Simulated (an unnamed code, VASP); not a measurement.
# WS2: VASP beside the unnamed code

```xyz
3
Lattice="3.1236 0.0000 0.0000 -1.5618 2.7051 0.0000 0.0000 0.0000 24.9703" Properties=species:S:1:pos:R:3 pbc="T T T"
S     0.0000    1.8034   13.6288
S     0.0000    1.8034   16.8633
W     1.5618    0.9017   15.3095
```

Alike in both runs: task single point; functional PBEsol; dispersion D3(BJ); k mesh 12 × 12 × 1; occupations gaussian, width 0.04 eV; no spin polarisation.

|  | VASP | unnamed code |
| --- | --- | --- |
| version | VASP 6.6.1 | unnamed code |
| potentials or method | VASP PAW PBE potentials, release 64 (S, W_sv), cutoff 400 eV | scalar-relativistic, plane waves, PAW |
| valence electrons in the cell | 26 | 26 |

|  | VASP | unnamed code | unnamed code less VASP |
| --- | --- | --- | --- |
| gap on the k mesh at the Fermi level (eV) | 1.79 | 1.79 | -0.001 |
| least direct gap on the mesh (eV) | 2.15 | 2.15 | -0.004 |
| rms of the force components (eV/Å) | 0.879 | 0.882 | +0.0029 |

VASP's potentials were made for PBE, not for PBEsol.

Neither program's run includes spin-orbit coupling.

How long it took:

- unnamed code: 4.5 s of wall time on 2 threads of an Intel Xeon Platinum 8375C (Ice Lake), started by `dft run input.yaml --threads 2 --pin off --max-ram 5120MiB --backend cpu --events-out ev --progress --plain --runs-dir out`.

Each time is that of a single run on a host shared with other jobs, which can slow it. A run may also have computed things that aren't shown. The unnamed code was a development build. These times show the scale of the cost.
